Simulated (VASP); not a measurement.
# TiAl3 (Immm) in VASP: single point with r2SCAN

Aim: the single point of TiAl3 with r2SCAN.

Everything below comes from runs of VASP 6.6.1. Logs are shortened: lines on timing, memory, paths and dates and some standing lists are left out, and cuts for length are marked.

### 1 The cell of the first run

It takes space group Immm (No. 71, orthorhombic). Conventional cell: a = 3.671 Å, b = 3.824 Å, c = 8.564 Å, α = 90.00°, β = 90.00°, γ = 90.00°. Within 3.5 Å of Ti (site symmetry mmm) lie 12 Al at 2.65 to 2.87 Å. Within 3.5 Å of Al (site symmetry mmm) lie 4 Ti at 2.65 Å and 8 Al at 2.82 to 2.87 Å. Al (site symmetry mm2) has 8 Al at 2.65 to 2.87 Å and 4 Ti at 2.82 to 2.87 Å within 3.5 Å.

### 2 Single point, r2SCAN (strain -0.0400 x Voigt [0, 1, 0, 0, 0, 0])

POSCAR reads:

```
TiAl3
1.0
   -1.9120003552      1.8355203410      4.2819150380
    1.9120003552     -1.8355203410      4.2819150380
    1.9120003552      1.8355203410     -4.2819150380
Ti Al
1 3
Direct
    0.0000000000      0.0000000000      0.0000000000
    0.5000000000      0.5000000000      0.0000000000
    0.7500000000      0.2500000000      0.5000000000
    0.2500000000      0.7500000000      0.5000000000
```

INCAR.step1 reads:

```
PREC = Accurate
ENCUT = 520
ISMEAR = 0
SIGMA = 0.15
LREAL = F
LASPH = T
NELM = 60
NBANDS = 18
GGA = PE
ALGO = Normal
EDIFF = 1E-4
LWAVE = T
LCHARG = F
```

INCAR.step2 reads:

```
PREC = Accurate
ENCUT = 520
EDIFF = 1E-6
ISMEAR = 0
SIGMA = 0.15
LREAL = F
LASPH = T
NELM = 60
ALGO = Normal
ISIF = 2
LWAVE = F
LCHARG = F
METAGGA = R2SCAN
LMIXTAU = T
NBANDS = 18
ISTART = 1
```

KPOINTS reads:

```
Automatic mesh
0
Gamma
  18 18 18
```

Potentials or basis: VASP PAW PBE potentials, release 64 (Ti_sv, Al).

Launch:

```
> cat potpaw_PBE.64/Ti_sv/POTCAR potpaw_PBE.64/Al/POTCAR > POTCAR
> cp INCAR.step1 INCAR
> mpirun -np 1 vasp_std > vasp.out
> cp INCAR.step2 INCAR
> mpirun -np 1 vasp_std > vasp.out
```

OUTCAR:

```text
PREC = Accurate
   ENCUT = 520
   EDIFF = 1E-6
   ISMEAR = 0
   LREAL = F
   LASPH = T
   NELM = 60
   ISIF = 2
   METAGGA = R2SCAN
   ISTART = 1

 ion  position               nearest neighbor table
   1  0.000  0.000  0.000-   2 2.65   2 2.65   2 2.65   2 2.65   3 2.82   4 2.82   4 2.82   3 2.82
                             3 2.87   3 2.87   4 2.87   4 2.87
   2  0.500  0.500  0.000-   1 2.65   1 2.65   1 2.65   1 2.65   4 2.82   3 2.82   3 2.82   4 2.82
                             4 2.87   3 2.87   3 2.87   4 2.87
   3  0.750  0.250  0.500-   4 2.65   4 2.65   4 2.65   4 2.65   2 2.82   1 2.82   1 2.82   2 2.82
                             2 2.87   1 2.87   1 2.87   2 2.87
   4  0.250  0.750  0.500-   3 2.65   3 2.65   3 2.65   3 2.65   1 2.82   2 2.82   2 2.82   1 2.82
                             1 2.87   1 2.87   2 2.87   2 2.87

  LATTYP: Found a body centered orthorhombic cell.
 ALAT       =     3.6710406820
 B/A-ratio  =     1.0416666667
 C/A-ratio  =     2.3328071841

  Lattice vectors:

 A1 = (   1.9120003552,  -1.8355203410,  -4.2819150380)
 A2 = (  -1.9120003552,   1.8355203410,  -4.2819150380)
 A3 = (   1.9120003552,   1.8355203410,   4.2819150380)

Analysis of symmetry for initial positions (statically):
=====================================================================
 Subroutine PRICEL returns:
 Original cell was already a primitive cell.

 Routine SETGRP: Setting up the symmetry group for a
 body centered orthorhombic supercell.

 Subroutine GETGRP returns: Found  8 space group operations
 (whereof  8 operations were pure point group operations)
 out of a pool of  8 trial point group operations.

The static configuration has the point symmetry D_2h.

Analysis of symmetry for dynamics (positions and initial velocities):
=====================================================================
 Subroutine PRICEL returns:
 Original cell was already a primitive cell.

 Routine SETGRP: Setting up the symmetry group for a
 body centered orthorhombic supercell.

 Subroutine GETGRP returns: Found  8 space group operations
 (whereof  8 operations were pure point group operations)
 out of a pool of  8 trial point group operations.

The dynamic configuration has the point symmetry D_2h.

 Subroutine INISYM returns: Found  8 space group operations
 (whereof  8 operations are pure point group operations),
 and found     1 'primitive' translations

----------------------------------------------------------------------------------------

                                     Primitive cell

  volume of cell :      60.1098

  direct lattice vectors                    reciprocal lattice vectors
    -1.912000355  1.835520341  4.281915038     0.000000000  0.272402320  0.116770182
     1.912000355 -1.835520341  4.281915038     0.261506228  0.000000000  0.116770182
     1.912000355  1.835520341 -4.281915038     0.261506228  0.272402320  0.000000000

  length of vectors
     5.035839222  5.035839222  5.035839222     0.296375268  0.286392707  0.377608966

  position of ions in fractional coordinates (direct lattice)
     0.000000000  0.000000000  0.000000000
     0.500000000  0.500000000  0.000000000
     0.750000000  0.250000000  0.500000000
     0.250000000  0.750000000  0.500000000

  ion indices of the primitive-cell ions
   primitive index   ion index
                 1           1
                 2           2
                 3           3
                 4           4

----------------------------------------------------------------------------------------

 KPOINTS: Automatic mesh

Automatic generation of k-mesh.
 Grid dimensions read from file:
 generate k-points for:   18   18   18

 Generating k-lattice:

  Cartesian coordinates                     Fractional coordinates (reciprocal lattice)
     0.000000000  0.015133462  0.006487232     0.055555556 -0.000000000  0.000000000
     0.014528124  0.000000000  0.006487232    -0.000000000  0.055555556  0.000000000
     0.014528124  0.015133462  0.000000000     0.000000000 -0.000000000  0.055555556

  Length of vectors
     0.016465293  0.015910706  0.020978276

  Shift w.r.t. Gamma in fractional coordinates (k-lattice)
     0.000000000  0.000000000  0.000000000

 Subroutine IBZKPT returns following result:
 ===========================================

 Found    865 irreducible k-points:

 Following reciprocal coordinates:
            Coordinates               Weight
  0.000000  0.000000  0.000000      1.000000
  0.055556  0.000000 -0.000000      4.000000
  0.111111  0.000000 -0.000000      4.000000
  0.166667 -0.000000  0.000000      4.000000
  0.222222 -0.000000  0.000000      4.000000
  0.277778 -0.000000  0.000000      4.000000
[... 16 lines left out ...]
 -0.333333  0.055556  0.000000      8.000000
 -0.277778  0.055556 -0.000000      8.000000
 [... further k-points ...]
   k-points           NKPTS =    865   k-points in BZ     NKDIM =    865   number of bands    NBANDS=     18
   number of dos      NEDOS =    301   number of ions     NIONS =      4
   total plane-waves  NPLWV =  64000
   dimension x,y,z NGX =    40 NGY =   40 NGZ =   40
   dimension x,y,z NGXF=    80 NGYF=   80 NGZF=   80
   ions per type =               1   3
   NGX,Y,Z   is equivalent  to a cutoff of  13.21, 13.21, 13.21 a.u.
   NGXF,Y,Z  is equivalent  to a cutoff of  26.41, 26.41, 26.41 a.u.
 SYSTEM =  unknown system
   PREC   = accura    normal or accurate (medium, high low for compatibility)
   ISTART =      1    job   : 0-new  1-cont  2-samecut
   ICHARG =      0    charge: 1-file 2-atom 10-const
   ISPIN  =      1    spin polarized calculation?
   LNONCOLLINEAR =      F non collinear calculations
   LSORBIT =      F    spin-orbit coupling
   LASPH  =      T    aspherical Exc in radial PAW
   ENCUT  =  520.0 eV  38.22 Ry    6.18 a.u.   9.36  9.36  9.36*2*pi/ulx,y,z
   NELM   =     60;   NELMIN=  2; NELMDL=  0     # of ELM steps
   EDIFF  = 0.1E-05   stopping-criterion for ELM
   LREAL  =      F    real-space projection
[... 7 lines left out ...]
   TEBEG  =    0.0;   TEEND  =   0.0 temperature during run
   PSTRESS=    0.0 pullay stress
   NELECT =      21.0000    total number of electrons
   NUPDOWN=      -1.0000    fix difference up-down
   EMIN   =  10.00;   EMAX   =-10.00  energy-range for DOS
   EFERMI =   0.00;   METHOD = LEGACY
   ISMEAR =     0;   SIGMA  =   0.15  broadening in eV -4-tet -1-fermi 0-gaus
   EFERMI_NEDOS =   21; number of points for ismear=-14 and -15
   IALGO  =     38    algorithm
   IMIX   =      4    mixing-type and parameters
     AMIX     =   0.40;   BMIX     =  1.00
     AMIX_MAG =   1.60;   BMIX_MAG =  1.00
  volume/ion in A,a.u.               =      15.03       101.41
  Fermi-wavevector in a.u.,A,eV,Ry     =   1.153009  2.178872 18.088003  1.329431
  Thomas-Fermi vector in A             =   2.289656
   LORBIT       =      0    0 simple, 1 ext, 2 COOP (PROOUT), +10 PAW based schemes
   METAGGA = R2SCAN    functional components
   LHFCALC =     F    Hartree Fock is set to
   AEXX    =    0.0000 exact exchange contribution
   IVDW    =     0    specifies the selected vdW correction
   LEPSILON=     F    determine dielectric tensor
   LRPA    =     F    only Hartree local field effects (RPA)
 non-spin polarized calculation
 Gauss-broadening in eV      SIGMA  =   0.15
  energy-cutoff  :      520.00
  volume of cell :       60.11
 maximum number of plane-waves:      1636
 NGX is ok and might be reduce to    40

 number of electron      21.0000000 magnetization

 Free energy of the ion-electron system (eV)
  ---------------------------------------------------
  ext. energy  EPLUGINS =         0.00000000
  ---------------------------------------------------
  free energy    TOTEN  =       -34.84843588 eV

  energy without entropy =      -34.83246452  energy(sigma->0) =      -34.84045020

 E-fermi :   8.7815     XC(G=0): -11.7268

 val. band max:        8.7805432577   @ k =  -0.3333   0.5000   0.2778
 cond. band min:       8.7820182684   @ k =  -0.2778  -0.3889   0.1667
 fundamental gap:      0.0014750107
 Fermi energy:         8.7814957880

 k-point     1 :       0.0000    0.0000    0.0000
  band No.  band energies     occupation
      1     -49.8982      2.00000
      2     -25.1973      2.00000
      3     -25.1596      2.00000
      4     -25.1185      2.00000
      5      -2.1975      2.00000
      6       5.5840      2.00000
[... 10 lines left out ...]
     17      12.9468      0.00000
     18      13.1373      0.00000

 k-point     2 :       0.0556    0.0000   -0.0000
  band No.  band energies     occupation
      1     -49.8981      2.00000
      2     -25.1972      2.00000
      3     -25.1611      2.00000
      4     -25.1184      2.00000
      5      -2.1537      2.00000
      6       5.2731      2.00000
[... 10 lines left out ...]
     17      12.9634      0.00000
     18      13.4665      0.00000

 k-point     3 :       0.1111    0.0000   -0.0000
  band No.  band energies     occupation
      1     -49.8979      2.00000
      2     -25.1969      2.00000
      3     -25.1652      2.00000
      4     -25.1182      2.00000
      5      -2.0225      2.00000
      6       4.9662      2.00000
[... 10 lines left out ...]
     17      13.0032      0.00000
     18      14.2188      0.00000

 k-point     4 :       0.1667   -0.0000    0.0000
  band No.  band energies     occupation
      1     -49.8975      2.00000
      2     -25.1964      2.00000
      3     -25.1716      2.00000
      4     -25.1178      2.00000
      5      -1.8054      2.00000
      6       4.6846      2.00000
[... 375 lines left out ...]
      4     -25.1156      2.00000
      5      -0.1788      2.00000
      6       2.7311      2.00000
[... 10 lines left out ...]
     17      14.1330      0.00000
     18      14.5753      0.00000

 k-point    23 :      -0.3333    0.0556    0.0000
  band No.  band energies     occupation
      1     -49.8962      2.00000
      2     -25.1957      2.00000
      3     -25.1951      2.00000
      4     -25.1160      2.00000
      5      -0.6991      2.00000
      6       3.4684      2.00000
[... 10 lines left out ...]
     17      13.9118      0.00000
     18      14.3363      0.00000

 k-point    24 :      -0.2778    0.0556   -0.0000
  band No.  band energies     occupation
      1     -49.8966      2.00000
      2     -25.1961      2.00000
      3     -25.1875      2.00000
      4     -25.1165      2.00000
      5      -1.1467      2.00000
      6       4.1412      2.00000
[... 10 lines left out ...]
     17      13.6158      0.00000
     18      14.3937      0.00000

 [... further k-points ...]

------------------------ aborting loop because EDIFF is reached ----------------------------------------

  FORCE on cell =-STRESS in cart. coord.  units (eV):
  Direction    XX          YY          ZZ          XY          YZ          ZX
  --------------------------------------------------------------------------------------
  -------------------------------------------------------------------------------------
  Total        1.6048433      3.3128583      0.8082366      0.0000000      0.0000000      0.0000000
  in kB       42.7757873     88.3015314     21.5428852      0.0000000      0.0000000      0.0000000
  external PRESSURE =      50.8734013 kB  Pullay stress =       0.0000000 kB

 VOLUME and BASIS-vectors are now :
 -----------------------------------------------------------------------------
  energy-cutoff  :      520.00
  volume of cell :       60.11
      direct lattice vectors                 reciprocal lattice vectors
    -1.912000355  1.835520341  4.281915038     0.000000000  0.272402320  0.116770182
     1.912000355 -1.835520341  4.281915038     0.261506228  0.000000000  0.116770182
     1.912000355  1.835520341 -4.281915038     0.261506228  0.272402320  0.000000000

 POSITION                                       TOTAL-FORCE (eV/Angst)
 -----------------------------------------------------------------------------------
      0.00000      0.00000      0.00000        -0.000000     -0.000000      0.000000
      0.00000      0.00000      4.28192        -0.000000     -0.000000      0.000000
      0.00000      1.83552      2.14096         0.000000      0.000000     -0.016068
      1.91200      0.00000      2.14096         0.000000     -0.000000      0.016068
 -----------------------------------------------------------------------------------
    total drift:                               -0.000000     -0.000000      0.000000

  FREE ENERGIE OF THE ION-ELECTRON SYSTEM (eV)
  ---------------------------------------------------
  free  energy   TOTEN  =       -34.8484358816 eV

  energy  without entropy=      -34.8324645244  energy(sigma->0) =      -34.84045020
```

It took 2.8 h on 1 thread of Oxide Virtual Turin-like, shared host; peak memory 0.92 GiB.

Results:

* Free energy: -34.8484 eV
* Pressure: 5.1 GPa
* Largest force: 0.016 eV/Å
* Band gap on the k mesh: zero (an odd number of electrons rules out a gap without spin polarisation)

Forces on the atoms (eV/Å):
```
Ti   0.000  0.000  0.000
Al   0.000  0.000  0.000
Al   0.000  0.000 -0.016
Al   0.000  0.000  0.016
```

Stress tensor (GPa, compression positive):
```
4.28 0.00 0.00
0.00 8.83 0.00
0.00 0.00 2.15
```

Levels at points of the mesh, in eV from the Fermi level:
```tsv
k point	band 9	band 10	band 11	band 12	band 13	band 14
(0.00, 0.00, 0.00)	-1.52	-1.00	0.93	1.59	2.04	2.32
(0.50, 0.00, 0.00)	-1.33	-0.39	0.54	2.04	2.43	2.97
(0.00, 0.50, 0.00)	-0.92	-0.34	0.73	2.02	2.63	3.07
(0.50, 0.50, 0.00)	-3.01	-2.43	-1.16	2.01	2.50	2.70
(0.50, 0.50, 0.50)	-0.52	-0.32	0.72	0.92	1.05	3.21
```

Caveat: the cell differs from its parent crystal (strain -0.0400 x Voigt [0, 1, 0, 0, 0, 0]); the stress differs along the axes, from 2 to 9 GPa; the PAW data sets were made with another functional, which shifts forces and pressure a little.
